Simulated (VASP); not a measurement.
# CoOs2 (P6/mmm) in VASP: further runs

The runs below take CoOs2 through single point, relaxation of cell and atoms, with PBE.

Everything below comes from runs of VASP 6.6.1. Logs are shortened: lines on timing, memory, paths and dates and some standing lists are left out, and cuts for length are marked.

**1. The cell of the first run**

The structure is hexagonal, space group P6/mmm (No. 191). Conventional cell: a = 4.248 Å, b = 4.248 Å, c = 2.654 Å, α = 90.00°, β = 90.00°, γ = 120.00°. Co (site symmetry 6/mmm) has 2 Co at 2.65 Å and 12 Os at 2.79 Å within 3.5 Å. Os (site symmetry -6m2) has 5 Os at 2.45 to 2.65 Å and 6 Co at 2.79 Å within 3.2 Å.

**2. Single point, PBE**

File INCAR:

```
SYSTEM = CoOs2
PREC = Accurate
ENCUT = 520
EDIFF = 1E-6
ISMEAR = 0
SIGMA = 0.1
LREAL = .FALSE.
LASPH = .TRUE.
NELM = 60
ALGO = Fast
ISIF = 2
LWAVE = .FALSE.
LCHARG = .FALSE.
GGA = PE
NBANDS = 20
```

File KPOINTS:

```
regular mesh
0
G
  12 12 18
  0 0 0
```

File POSCAR:

```
CoOs2
1.0
    4.2481907110      0.0000000000      0.0000000000
   -2.1240953555      3.6790410759      0.0000000000
    0.0000000000      0.0000000000      2.6542708765
Co Os
1 2
Direct
    0.0000000000      0.0000000000      0.0000000000
    0.3333333333      0.6666666667      0.5000000000
    0.6666666667      0.3333333333      0.5000000000
```

Potentials or basis: VASP PAW PBE potentials, release 64 (Co, Os).

The run is started by

```console
> cat potpaw_PBE.64/Co/POTCAR potpaw_PBE.64/Os/POTCAR > POTCAR
> mpirun -np 1 vasp_std > vasp.out
```

OUTCAR:

```text
SYSTEM = CoOs2
   PREC = Accurate
   ENCUT = 520
   EDIFF = 1E-6
   ISMEAR = 0
   LREAL = .FALSE.
   LASPH = .TRUE.
   NELM = 60
   ISIF = 2
   GGA = PE

 ion  position               nearest neighbor table
   1  0.000  0.000  0.000-   2 2.79   3 2.79   2 2.79   3 2.79   3 2.79   3 2.79   2 2.79   2 2.79
                             3 2.79   3 2.79   2 2.79   2 2.79
   2  0.333  0.667  0.500-   3 2.45   3 2.45   3 2.45   1 2.79   1 2.79   1 2.79   1 2.79   1 2.79
                             1 2.79
   3  0.667  0.333  0.500-   2 2.45   2 2.45   2 2.45   1 2.79   1 2.79   1 2.79   1 2.79   1 2.79
                             1 2.79

  LATTYP: Found a hexagonal cell.
 ALAT       =     4.2481907110
 C/A-ratio  =     0.6248003108

  Lattice vectors:

 A1 = (   4.2481907110,   0.0000000000,   0.0000000000)
 A2 = (  -2.1240953555,   3.6790410759,   0.0000000000)
 A3 = (   0.0000000000,   0.0000000000,   2.6542708765)

Analysis of symmetry for initial positions (statically):
=====================================================================
 Subroutine PRICEL returns:
 Original cell was already a primitive cell.

 Routine SETGRP: Setting up the symmetry group for a
 hexagonal supercell.

 Subroutine GETGRP returns: Found 24 space group operations
 (whereof 24 operations were pure point group operations)
 out of a pool of 24 trial point group operations.

The static configuration has the point symmetry D_6h.

Analysis of symmetry for dynamics (positions and initial velocities):
=====================================================================
 Subroutine PRICEL returns:
 Original cell was already a primitive cell.

 Routine SETGRP: Setting up the symmetry group for a
 hexagonal supercell.

 Subroutine GETGRP returns: Found 24 space group operations
 (whereof 24 operations were pure point group operations)
 out of a pool of 24 trial point group operations.

The dynamic configuration has the point symmetry D_6h.

 Subroutine INISYM returns: Found 24 space group operations
 (whereof 24 operations are pure point group operations),
 and found     1 'primitive' translations

----------------------------------------------------------------------------------------

                                     Primitive cell

  volume of cell :      41.4843

  direct lattice vectors                    reciprocal lattice vectors
     4.248190711  0.000000000  0.000000000     0.235394329  0.135904979  0.000000000
    -2.124095356  3.679041076  0.000000000     0.000000000  0.271809958  0.000000000
     0.000000000  0.000000000  2.654270877     0.000000000  0.000000000  0.376751299

  length of vectors
     4.248190711  4.248190711  2.654270877     0.271809958  0.271809958  0.376751299

  position of ions in fractional coordinates (direct lattice)
     0.000000000  0.000000000  0.000000000
     0.333333333  0.666666667  0.500000000
     0.666666667  0.333333333  0.500000000

  ion indices of the primitive-cell ions
   primitive index   ion index
                 1           1
                 2           2
                 3           3

----------------------------------------------------------------------------------------

 KPOINTS: regular mesh

Automatic generation of k-mesh.
 Grid dimensions read from file:
 generate k-points for:   12   12   18

 Generating k-lattice:

  Cartesian coordinates                     Fractional coordinates (reciprocal lattice)
     0.019616194  0.011325415  0.000000000     0.083333333  0.000000000  0.000000000
     0.000000000  0.022650830  0.000000000     0.000000000  0.083333333  0.000000000
     0.000000000  0.000000000  0.020930628     0.000000000  0.000000000  0.055555556

  Length of vectors
     0.022650830  0.022650830  0.020930628

  Shift w.r.t. Gamma in fractional coordinates (k-lattice)
     0.000000000  0.000000000  0.000000000

 Subroutine IBZKPT returns following result:
 ===========================================

 Found    190 irreducible k-points:

 Following reciprocal coordinates:
            Coordinates               Weight
  0.000000  0.000000  0.000000      1.000000
  0.083333  0.000000  0.000000      6.000000
  0.166667  0.000000  0.000000      6.000000
  0.250000  0.000000  0.000000      6.000000
  0.333333  0.000000  0.000000      6.000000
  0.416667  0.000000  0.000000      6.000000
[... 16 lines left out ...]
  0.250000  0.000000  0.055556     12.000000
  0.333333  0.000000  0.055556     12.000000
 [... further k-points ...]
   k-points           NKPTS =    190   k-points in BZ     NKDIM =    190   number of bands    NBANDS=     20
   number of dos      NEDOS =    301   number of ions     NIONS =      3
   total plane-waves  NPLWV =  20480
   dimension x,y,z NGX =    32 NGY =   32 NGZ =   20
   dimension x,y,z NGXF=    64 NGYF=   64 NGZF=   40
   ions per type =               1   2
   NGX,Y,Z   is equivalent  to a cutoff of  12.52, 12.52, 12.53 a.u.
   NGXF,Y,Z  is equivalent  to a cutoff of  25.05, 25.05, 25.05 a.u.
 SYSTEM =  CoOs2
   PREC   = accura    normal or accurate (medium, high low for compatibility)
   ISTART =      0    job   : 0-new  1-cont  2-samecut
   ICHARG =      2    charge: 1-file 2-atom 10-const
   ISPIN  =      1    spin polarized calculation?
   LNONCOLLINEAR =      F non collinear calculations
   LSORBIT =      F    spin-orbit coupling
   LASPH  =      T    aspherical Exc in radial PAW
   ENCUT  =  520.0 eV  38.22 Ry    6.18 a.u.   7.90  7.90  4.94*2*pi/ulx,y,z
   NELM   =     60;   NELMIN=  2; NELMDL= -5     # of ELM steps
   EDIFF  = 0.1E-05   stopping-criterion for ELM
   LREAL  =      F    real-space projection
   EDIFFG = 0.1E-04   stopping-criterion for IOM
   NSW    =      0    number of steps for IOM
   IBRION =     -1    ionic relax: 0-MD 1-quasi-New 2-CG
   NFREE  =      0    steps in history (QN), initial steepest desc. (CG)
   ISIF   =      2    stress and relaxation
   ISYM   =      2    0-nonsym 1-usesym 2-fastsym
   POTIM  = 0.5000    time-step for ionic-motion
   TEBEG  =    0.0;   TEEND  =   0.0 temperature during run
   PSTRESS=    0.0 pullay stress
   NELECT =      25.0000    total number of electrons
   NUPDOWN=      -1.0000    fix difference up-down
   EMIN   =  10.00;   EMAX   =-10.00  energy-range for DOS
   EFERMI =   0.00;   METHOD = LEGACY
   ISMEAR =     0;   SIGMA  =   0.10  broadening in eV -4-tet -1-fermi 0-gaus
   EFERMI_NEDOS =   21; number of points for ismear=-14 and -15
   IALGO  =     68    algorithm
   IMIX   =      4    mixing-type and parameters
     AMIX     =   0.40;   BMIX     =  1.00
     AMIX_MAG =   1.60;   BMIX_MAG =  1.00
  volume/ion in A,a.u.               =      13.83        93.32
  Fermi-wavevector in a.u.,A,eV,Ry     =   1.382803  2.613118 26.016288  1.912143
  Thomas-Fermi vector in A             =   2.507460
   LORBIT       =      0    0 simple, 1 ext, 2 COOP (PROOUT), +10 PAW based schemes
   GGA     = PE    functional components
   LHFCALC =     F    Hartree Fock is set to
   AEXX    =    0.0000 exact exchange contribution
   IVDW    =     0    specifies the selected vdW correction
   LEPSILON=     F    determine dielectric tensor
   LRPA    =     F    only Hartree local field effects (RPA)
 non-spin polarized calculation
 RMM-DIIS sequential band-by-band and
 Gauss-broadening in eV      SIGMA  =   0.10
  energy-cutoff  :      520.00
  volume of cell :       41.48
 maximum number of plane-waves:      1144
 NGX is ok and might be reduce to    32
   NGX = 15   NGY = 15   NGZ =  9

 number of electron      25.0000005 magnetization

 Free energy of the ion-electron system (eV)
  ---------------------------------------------------
  ext. energy  EPLUGINS =         0.00000000
  ---------------------------------------------------
  free energy    TOTEN  =       -28.07006753 eV

  energy without entropy =      -28.03979957  energy(sigma->0) =      -28.05493355

 E-fermi :   8.8336     XC(G=0): -13.4514

 val. band max:        8.8295323173   @ k =   0.1667   0.0833   0.5000
 cond. band min:       8.8345020672   @ k =   0.1667   0.0833   0.3333
 fundamental gap:      0.0049697499
 Fermi energy:         8.8336495915

 k-point     1 :       0.0000    0.0000    0.0000
  band No.  band energies     occupation
      1      -1.0742      2.00000
      2       2.7621      2.00000
      3       4.5456      2.00000
      4       4.9020      2.00000
      5       4.9020      2.00000
      6       5.6187      2.00000
[... 12 lines left out ...]
     19      15.9240      0.00000
     20      18.2058      0.00000

 k-point     2 :       0.0833    0.0000    0.0000
  band No.  band energies     occupation
      1      -0.9711      2.00000
      2       2.8077      2.00000
      3       4.4175      2.00000
      4       4.5654      2.00000
      5       4.7365      2.00000
      6       5.7843      2.00000
[... 12 lines left out ...]
     19      15.5118      0.00000
     20      18.5649      0.00000

 k-point     3 :       0.1667    0.0000    0.0000
  band No.  band energies     occupation
      1      -0.6688      2.00000
      2       2.9401      2.00000
      3       3.8539      2.00000
      4       4.2381      2.00000
      5       4.4869      2.00000
      6       5.8648      2.00000
[... 12 lines left out ...]
     19      16.0889      0.00000
     20      18.8620      0.00000

 k-point     4 :       0.2500    0.0000    0.0000
  band No.  band energies     occupation
      1      -0.1905      2.00000
      2       3.0878      2.00000
      3       3.3035      2.00000
      4       3.8654      2.00000
      5       4.2874      2.00000
      6       5.7253      2.00000
[... 429 lines left out ...]
 k-point    23 :       0.2500    0.0000    0.0556
  band No.  band energies     occupation
      1      -0.1000      2.00000
      2       3.1660      2.00000
      3       3.3393      2.00000
      4       3.9706      2.00000
      5       4.2933      2.00000
      6       5.7210      2.00000
[... 12 lines left out ...]
     19      16.7936      0.00000
     20      19.4761      0.00000

 k-point    24 :       0.3333    0.0000    0.0556
  band No.  band energies     occupation
      1       0.5119      2.00000
      2       2.7454      2.00000
      3       3.4284      2.00000
      4       3.6163      2.00000
      5       4.1611      2.00000
      6       5.4424      2.00000
[... 12 lines left out ...]
     19      17.2381      0.00000
     20      20.5740      0.00000

 [... further k-points ...]

------------------------ aborting loop because EDIFF is reached ----------------------------------------

  FORCE on cell =-STRESS in cart. coord.  units (eV):
  Direction    XX          YY          ZZ          XY          YZ          ZX
  --------------------------------------------------------------------------------------
  -------------------------------------------------------------------------------------
  Total       -0.1680927     -0.1680927     -0.0509203      0.0000000      0.0000000      0.0000000
  in kB       -6.4919559     -6.4919559     -1.9666084      0.0000000      0.0000000      0.0000000
  external PRESSURE =      -4.9835067 kB  Pullay stress =       0.0000000 kB

 VOLUME and BASIS-vectors are now :
 -----------------------------------------------------------------------------
  energy-cutoff  :      520.00
  volume of cell :       41.48
      direct lattice vectors                 reciprocal lattice vectors
     4.248190711  0.000000000  0.000000000     0.235394329  0.135904979  0.000000000
    -2.124095356  3.679041076  0.000000000     0.000000000  0.271809958  0.000000000
     0.000000000  0.000000000  2.654270877     0.000000000  0.000000000  0.376751299

 POSITION                                       TOTAL-FORCE (eV/Angst)
 -----------------------------------------------------------------------------------
      0.00000      0.00000      0.00000        -0.000000      0.000000      0.000000
     -0.00000      2.45269      1.32714         0.000000     -0.000000      0.000000
      2.12410      1.22635      1.32714        -0.000000      0.000000      0.000000
 -----------------------------------------------------------------------------------
    total drift:                               -0.000000      0.000000      0.000000

  FREE ENERGIE OF THE ION-ELECTRON SYSTEM (eV)
  ---------------------------------------------------
  free  energy   TOTEN  =       -28.0700675344 eV

  energy  without entropy=      -28.0397995679  energy(sigma->0) =      -28.05493355
```

Run time: 2.5 min. Hardware: 1 thread of AMD EPYC 7R13 (Zen 3), shared host; peak memory 0.25 GiB.

What came out:

```
Free energy            : -28.0701 eV
Pressure               : -0.5 GPa
Band gap on the k mesh : zero (an odd number of electrons rules out a gap without spin polarisation)
```

Stress tensor (GPa, compression positive):
```
-0.65  0.00  0.00
 0.00 -0.65  0.00
 0.00  0.00 -0.20
```

Levels at points of the mesh, in eV from the Fermi level:
| k point | band 11 | band 12 | band 13 | band 14 | band 15 | band 16 |
| --- | --- | --- | --- | --- | --- | --- |
| (0.00, 0.00, 0.00) | -1.17 | -1.17 | -1.10 | -1.10 | 1.81 | 1.81 |
| (0.50, 0.00, 0.00) | -0.89 | -0.39 | 0.07 | 0.25 | 0.99 | 1.73 |
| (0.00, 0.00, 0.50) | -0.22 | -0.22 | 0.76 | 0.76 | 0.91 | 3.91 |
| (0.50, 0.00, 0.50) | -0.75 | 0.01 | 0.52 | 1.15 | 2.93 | 3.11 |

Caveat: spin-orbit coupling is left out, which moves the levels of the heavy elements; the run has no spin polarisation. Spin polarisation is off, so any magnetic state and its effect on volume and gap are missing.

**3. Relaxation of cell and atoms, PBE**

This run uses another cell than the first one, of 13.87 Å³/atom.

File INCAR:

```
PREC = Accurate
ENCUT = 600
EDIFF = 1E-6
ISMEAR = 0
SIGMA = 0.1
LREAL = F
LASPH = T
NELM = 100
ALGO = Fast
ISIF = 3
LWAVE = F
LCHARG = F
GGA = PE
IBRION = 2
NSW = 100
EDIFFG = -0.01
```

File KPOINTS:

```
regular mesh
0
Gamma
  12 12 18
```

File POSCAR:

```
CoOs2
1.0
    4.2352309712      0.0000000000      0.0000000000
   -2.1176154856      3.6678176119      0.0000000000
    0.0000000000      0.0000000000      2.6783123407
Co Os
1 2
Direct
    0.0000000000      0.0000000000      0.0000000000
    0.3333333333      0.6666666667      0.5000000000
    0.6666666667      0.3333333333      0.5000000000
```

Potentials or basis: VASP PAW PBE potentials, release 64 (Co, Os).

The run is started by

```console
> cat potpaw_PBE.64/Co/POTCAR potpaw_PBE.64/Os/POTCAR > POTCAR
> mpirun -np 1 vasp_std > vasp.out
```

Run time: 10 min. Hardware: 1 thread of AMD EPYC 7R13 (Zen 3), shared host; peak memory 0.29 GiB.

The run converged. Its results:

| Property | Result |
| --- | --- |
| Free energy | -28.0706 eV |
| Relaxed volume | 13.81 Å³/atom |
| Relaxed cell | a = 4.245 Å, b = 4.245 Å, c = 2.655 Å, α = 90.00°, β = 90.00°, γ = 120.00° |
| Space group after relaxing (to 0.1 Å) | P6/mmm (No. 191) |
| Energy gained by relaxing | 1.2 meV/atom |
| Ionic steps | 5 |
| Pressure after relaxing | 0.0 GPa |
| Band gap on the k mesh | zero (an odd number of electrons rules out a gap without spin polarisation) |

Step by step:
```tsv
step	energy change (eV)	largest force (eV/Å)	pressure (GPa)	volume (Å³)
1	0.0000	0.0000	-0.69	41.61
2	-0.0025	0.0000	1.44	41.24
3	-0.0035	0.0000	0.65	41.37
4	-0.0025	0.0000	-1.51	41.62
5	-0.0037	0.0000	0.03	41.44
```

Final structure:
```cif
data_structure
_symmetry_space_group_name_H-M 'P 1'
_symmetry_Int_Tables_number 1
_cell_length_a 4.2451
_cell_length_b 4.2451
_cell_length_c 2.6554
_cell_angle_alpha 90.000
_cell_angle_beta 90.000
_cell_angle_gamma 120.000
_cell_volume 41.44
loop_
_atom_site_label
_atom_site_type_symbol
_atom_site_fract_x
_atom_site_fract_y
_atom_site_fract_z
_atom_site_occupancy
Co1 Co 0.00000 0.00000 0.00000 1
Os1 Os 0.33333 0.66667 0.50000 1
Os2 Os 0.66667 0.33333 0.50000 1
```

Levels at points of the mesh, in eV from the Fermi level:
| k point | band 11 | band 12 | band 13 | band 14 | band 15 | band 16 |
| --- | --- | --- | --- | --- | --- | --- |
| (0.00, 0.00, 0.00) | -1.18 | -1.18 | -1.10 | -1.10 | 1.81 | 1.81 |
| (0.50, 0.00, 0.00) | -0.90 | -0.39 | 0.07 | 0.25 | 0.99 | 1.74 |
| (0.00, 0.00, 0.50) | -0.22 | -0.22 | 0.76 | 0.76 | 0.91 | 3.91 |
| (0.50, 0.00, 0.50) | -0.75 | 0.01 | 0.52 | 1.15 | 2.93 | 3.12 |

Caveat: spin-orbit coupling is left out, which moves the levels of the heavy elements; the run has no spin polarisation. Spin polarisation is off, so any magnetic state and its effect on volume and gap are missing.
